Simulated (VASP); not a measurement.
# Se (P3_221) in VASP: further runs, part 2 of 2

VASP 6.6.1.

**3. Single point, r2SCAN (30.92 Å³/atom)**

This run uses another cell than the first one, of 30.92 Å³/atom.

Input file POSCAR:

```
Se
1.0
    4.6383870607      0.0000000000      0.0000000000
   -2.3191935304      4.0169610272      0.0000000000
    0.0000000000      0.0000000000      4.9791732517
Se
3
Direct
    0.2104407548      0.0000000000      0.1666666667
    0.0000000000      0.2104407548      0.8333333333
    0.7895592452      0.7895592452      0.5000000000
```

Input file INCAR.step1:

```
SYSTEM = Se
PREC     = Accurate       ! precision mode
ENCUT    = 520            ! plane-wave cutoff, eV
ISMEAR   = 0              ! smearing method
SIGMA    = 0.02           ! smearing width, eV
LREAL    = .False.        ! projectors in reciprocal space
LASPH    = .True.         ! aspherical terms in the spheres
NELM     = 100            ! most SCF steps
NBANDS   = 16             ! bands
GGA      = PE             ! functional
ALGO     = Normal         ! electronic algorithm
EDIFF    = 1E-4           ! SCF threshold, eV
LWAVE    = .True.         ! write WAVECAR
LCHARG   = .False.        ! write CHGCAR
```

Input file INCAR.step2:

```
SYSTEM = Se
PREC     = Accurate       ! precision mode
ENCUT    = 520            ! plane-wave cutoff, eV
EDIFF    = 1E-7           ! SCF threshold, eV
ISMEAR   = 0              ! smearing method
SIGMA    = 0.02           ! smearing width, eV
LREAL    = .False.        ! projectors in reciprocal space
LASPH    = .True.         ! aspherical terms in the spheres
NELM     = 100            ! most SCF steps
ALGO     = Normal         ! electronic algorithm
ISIF     = 2              ! what is computed and relaxed
LWAVE    = .False.        ! write WAVECAR
LCHARG   = .True.         ! write CHGCAR
METAGGA  = R2SCAN         ! meta-GGA
LMIXTAU  = .True.       
LELF     = .True.         ! ELF
LVHAR    = .True.       
NBANDS   = 16             ! bands
ISTART   = 1
```

Input file KPOINTS:

```
Automatic mesh
0
Gamma
  6 6 6
  0 0 0
```

Potentials or basis: VASP PAW PBE potentials, release 64 (Se).

Command:

```sh
$ cat potpaw_PBE.64/Se/POTCAR > POTCAR
$ cp INCAR.step1 INCAR
$ mpirun -np 1 vasp_std > vasp.out
$ cp INCAR.step2 INCAR
$ mpirun -np 1 vasp_std > vasp.out
```

It took 3 min on 1 thread of Intel Xeon Platinum 8259CL at 2.50GHz (Skylake/Cascade Lake), shared host; peak memory 0.24 GiB.

Results (log left out):

```yaml
Free_energy: -42.9215 eV
Pressure: -0.4 GPa
Largest_force: 0.007 eV/Å
Band_gap_on_the_k_mesh: 1.45 eV (least direct gap 1.73 eV)
```

Forces in eV/Å, atoms in the order of the input:
```
Se   0.007  0.000  0.000
Se  -0.003  0.006  0.000
Se  -0.003 -0.006  0.000
```

Stress tensor (GPa, compression positive):
```
-0.39  0.00  0.00
 0.00 -0.39  0.00
 0.00  0.00 -0.48
```

Levels at points of the mesh, in eV from the valence-band top:
| k point | band 6 | band 7 | band 8 | band 9 | band 10 | band 11 | band 12 | band 13 |
| --- | --- | --- | --- | --- | --- | --- | --- | --- |
| (0.00, 0.00, 0.00) | -3.52 | -2.03 | -2.03 | -0.36 | 2.41 | 2.41 | 2.73 | 6.23 |
| (0.50, 0.00, 0.00) | -3.11 | -2.56 | -1.88 | -0.87 | 2.44 | 2.91 | 4.15 | 6.32 |
| (0.00, 0.00, 0.50) | -3.49 | -1.33 | -1.33 | -0.94 | 1.67 | 1.78 | 1.78 | 7.18 |
| (0.50, 0.00, 0.50) | -4.13 | -1.45 | -1.05 | 0.00 | 1.86 | 2.88 | 3.38 | 6.77 |

Caveat: the PAW data sets were made with another functional, which shifts forces and pressure a little. A k mesh can miss the band edges.

**4. Relaxation of shape and atoms at fixed volume, r2SCAN (27.42 Å³/atom)**

This run uses another cell than the first one, of 27.42 Å³/atom.

Input file POSCAR:

```
Se
1.0
    4.3835205602      0.0000000000      0.0000000000
   -2.1917602801      3.7962401631      0.0000000000
    0.0000000000      0.0000000000      4.9438706959
Se
3
Direct
    0.2211693963      0.0000000000      0.1666666667
    0.0000000000      0.2211693963      0.8333333333
    0.7788306037      0.7788306037      0.5000000000
```

Input file INCAR.step1:

```
ALGO     = Normal         # electronic algorithm
EDIFF    = 1E-4           # SCF threshold, eV
ENCUT    = 600            # plane-wave cutoff, eV
GGA      = PE             # functional
ISMEAR   = 0              # smearing method
LASPH    = T              # aspherical terms in the spheres
LCHARG   = F              # write CHGCAR
LREAL    = F              # projectors in reciprocal space
LWAVE    = T              # write WAVECAR
NELM     = 100            # most SCF steps
PREC     = Accurate       # precision mode
SIGMA    = 0.02           # smearing width, eV
```

Input file INCAR.step2:

```
ALGO     = Normal         # electronic algorithm
EDIFF    = 1E-6           # SCF threshold, eV
EDIFFG   = -0.01          # ionic threshold
ENCUT    = 600            # plane-wave cutoff, eV
IBRION   = 2              # ionic algorithm
ISIF     = 4              # what is computed and relaxed
ISMEAR   = 0              # smearing method
ISTART   = 1            
LASPH    = T              # aspherical terms in the spheres
LCHARG   = F              # write CHGCAR
LMIXTAU  = T            
LREAL    = F              # projectors in reciprocal space
LWAVE    = F              # write WAVECAR
METAGGA  = R2SCAN         # meta-GGA
NELM     = 100            # most SCF steps
NSW      = 50             # ionic steps
PREC     = Accurate       # precision mode
SIGMA    = 0.02           # smearing width, eV
```

Input file KPOINTS:

```
k-points
0
Gamma
  6 6 6
```

Command:

```sh
$ cat potpaw_PBE.64/Se/POTCAR > POTCAR
$ cp INCAR.step1 INCAR
$ mpirun -np 1 vasp_std > vasp.out
$ cp INCAR.step2 INCAR
$ mpirun -np 1 vasp_std > vasp.out
```

It took 11 min on 1 thread of Intel Xeon Platinum 8259CL at 2.50GHz (Skylake/Cascade Lake), shared host; peak memory 0.25 GiB.

The run converged. Its results:

- Free energy: -42.9184 eV
- Energy gained by relaxing: 4.1 meV/atom
- Ionic steps: 6
- Pressure after relaxing: 0.7 GPa
- Largest force after relaxing: 0.006 eV/Å
- Band gap on the k mesh: 1.15 eV (least direct gap 1.36 eV)

Forces on the atoms (eV/Å):
```
Se   0.006  0.000  0.000
Se  -0.003  0.005  0.000
Se  -0.003 -0.005  0.000
```

The path:
```
step  energy change (eV)  largest force (eV/Å)  pressure (GPa)  volume (Å³)
   1              0.0000                0.3309            2.21        82.27
   2             -0.0112                0.0342            1.02        82.27
   3             -0.0115                0.0277            0.77        82.27
   4             -0.0115                0.0209            0.80        82.27
   5             -0.0119                0.0114            0.77        82.27
   6             -0.0122                0.0061            0.72        82.27
```

Final structure:
```cif
data_structure
_symmetry_space_group_name_H-M 'P 1'
_symmetry_Int_Tables_number 1
_cell_length_a 4.3528
_cell_length_b 4.3528
_cell_length_c 5.0140
_cell_angle_alpha 90.000
_cell_angle_beta 90.000
_cell_angle_gamma 120.000
_cell_volume 82.27
loop_
_atom_site_label
_atom_site_type_symbol
_atom_site_fract_x
_atom_site_fract_y
_atom_site_fract_z
_atom_site_occupancy
Se1 Se 0.22499 0.00000 0.16667 1
Se2 Se 0.00000 0.22499 0.83333 1
Se3 Se 0.77501 0.77501 0.50000 1
```

Levels at points of the mesh, in eV from the valence-band top:
```
           k point  band 5  band 6  band 7  band 8  band 9  band 10  band 11  band 12  band 13
(0.00, 0.00, 0.00)   -3.93   -3.78   -2.09   -2.09   -0.44     2.08     2.08     2.45     6.78
(0.50, 0.00, 0.00)   -4.85   -3.50   -2.98   -1.83   -1.05     2.15     2.58     4.36     5.69
(0.00, 0.00, 0.50)   -3.44   -3.44   -1.53   -1.53   -1.24     1.41     1.51     1.51     6.76
(0.50, 0.00, 0.50)   -4.55   -4.32   -1.92   -1.46    0.00     1.75     2.97     3.16     6.66
```

Caveat: the PAW data sets were made with another functional, which shifts forces and pressure a little. A k mesh can miss the band edges.

**5. Relaxation of shape and atoms at fixed volume, r2SCAN (28.30 Å³/atom)**

This run uses another cell than the first one, of 28.30 Å³/atom.

Input file POSCAR:

```
Se
1.0
    4.4521588309      0.0000000000      0.0000000000
   -2.2260794155      3.8556826493      0.0000000000
    0.0000000000      0.0000000000      4.9455634843
Se
3
Direct
    0.2173721218      0.0000000000      0.1666666667
    0.0000000000      0.2173721218      0.8333333333
    0.7826278782      0.7826278782      0.5000000000
```

Input file INCAR.step1:

```
PREC     = Accurate       # precision mode
ENCUT    = 600            # plane-wave cutoff, eV
ISMEAR   = 0              # smearing method
SIGMA    = 0.02           # smearing width, eV
LREAL    = False          # projectors in reciprocal space
LASPH    = True           # aspherical terms in the spheres
NELM     = 80             # most SCF steps
GGA      = PE             # functional
ALGO     = Normal         # electronic algorithm
EDIFF    = 1E-4           # SCF threshold, eV
LWAVE    = True           # write WAVECAR
LCHARG   = False          # write CHGCAR
```

Input file INCAR.step2:

```
PREC     = Accurate       # precision mode
ENCUT    = 600            # plane-wave cutoff, eV
EDIFF    = 1E-6           # SCF threshold, eV
ISMEAR   = 0              # smearing method
SIGMA    = 0.02           # smearing width, eV
LREAL    = False          # projectors in reciprocal space
LASPH    = True           # aspherical terms in the spheres
NELM     = 80             # most SCF steps
ALGO     = Normal         # electronic algorithm
ISIF     = 4              # what is computed and relaxed
LWAVE    = False          # write WAVECAR
LCHARG   = False          # write CHGCAR
METAGGA  = R2SCAN         # meta-GGA
LMIXTAU  = True         
IBRION   = 2              # ionic algorithm
NSW      = 50             # ionic steps
EDIFFG   = -0.01          # ionic threshold
ISTART   = 1
```

Input file KPOINTS:

```
Automatic mesh
0
Gamma
  6 6 6
```

Command:

```sh
$ cat potpaw_PBE.64/Se/POTCAR > POTCAR
$ cp INCAR.step1 INCAR
$ mpirun -np 1 vasp_std > vasp.out
$ cp INCAR.step2 INCAR
$ mpirun -np 1 vasp_std > vasp.out
```

It took 8.5 min on 1 thread of Intel Xeon Platinum 8259CL at 2.50GHz (Skylake/Cascade Lake), shared host; peak memory 0.25 GiB.

Results (log left out):

```
Free energy                  : -42.9269 eV
Energy gained by relaxing    : 3.6 meV/atom
Ionic steps                  : 6
Pressure after relaxing      : 0.3 GPa
Largest force after relaxing : 0.007 eV/Å
Band gap on the k mesh       : 1.23 eV (least direct gap 1.48 eV)
```

Forces in eV/Å, atoms in the order of the input:
```
Se   0.007  0.000  0.000
Se  -0.003  0.006  0.000
Se  -0.003 -0.006  0.000
```

Step by step:
```
step  energy change (eV)  largest force (eV/Å)  pressure (GPa)  volume (Å³)
   1              0.0000                0.3300            1.68        84.90
   2             -0.0102                0.0271            0.54        84.90
   3             -0.0103                0.0190            0.37        84.90
   4             -0.0103                0.0123            0.40        84.90
   5             -0.0106                0.0058            0.37        84.90
   6             -0.0108                0.0065            0.33        84.90
```

Final structure:
```
Se
1.0
     4.42737    0.00000    0.00000
    -2.21369    3.83422    0.00000
     0.00000    0.00000    5.00109
Se
3
Direct
  0.22107 0.00000 0.16667
  0.00000 0.22107 0.83333
  0.77893 0.77893 0.50000
```

Levels at points of the mesh, in eV from the valence-band top:
```
           k point  band 5  band 6  band 7  band 8  band 9  band 10  band 11  band 12  band 13
(0.00, 0.00, 0.00)   -3.96   -3.73   -2.08   -2.08   -0.42     2.16     2.16     2.51     6.62
(0.50, 0.00, 0.00)   -4.77   -3.40   -2.85   -1.85   -1.02     2.23     2.67     4.29     5.86
(0.00, 0.00, 0.50)   -3.46   -3.46   -1.50   -1.50   -1.16     1.48     1.57     1.57     6.88
(0.50, 0.00, 0.50)   -4.50   -4.28   -1.79   -1.34    0.00     1.78     2.93     3.22     6.69
```

Caveat: the PAW data sets were made with another functional, which shifts forces and pressure a little. A k mesh can miss the band edges.

**6. Overview**

| task | cell | cutoff (eV) | gap on the mesh (eV) | pressure (GPa) | largest force (eV/Å) |
| --- | --- | --- | --- | --- | --- |
| single point | a = 4.568, b = 4.568, c = 4.988 Å, angles 90.0, 90.0, 120.0°, 3 atoms, atomic positions A | 520 | 1.37 | -0.2 | 0.01 |
| single point | a = 4.638, b = 4.638, c = 4.979 Å, angles 90.0, 90.0, 120.0°, 3 atoms, atomic positions B | 520 | 1.45 | -0.4 | 0.01 |
| relaxation of shape and atoms at fixed volume | relaxed from a = 4.384, b = 4.384, c = 4.944 Å, angles 90.0, 90.0, 120.0°, 3 atoms, atomic positions C | 600 | 1.15 | 0.7 | 0.01 |
| relaxation of shape and atoms at fixed volume | relaxed from a = 4.452, b = 4.452, c = 4.946 Å, angles 90.0, 90.0, 120.0°, 3 atoms, atomic positions D | 600 | 1.23 | 0.3 | 0.01 |

Alike in all rows: level r2SCAN; potentials or basis VASP PAW PBE potentials, release 64 (Se); no spin polarisation; k mesh 6 × 6 × 6; smearing gaussian 0.02 eV.

Caveats: the PAW data sets were made with another functional, which shifts forces and pressure a little.

Total energies depend on the potentials used, so only differences within one code and one set of settings carry meaning.
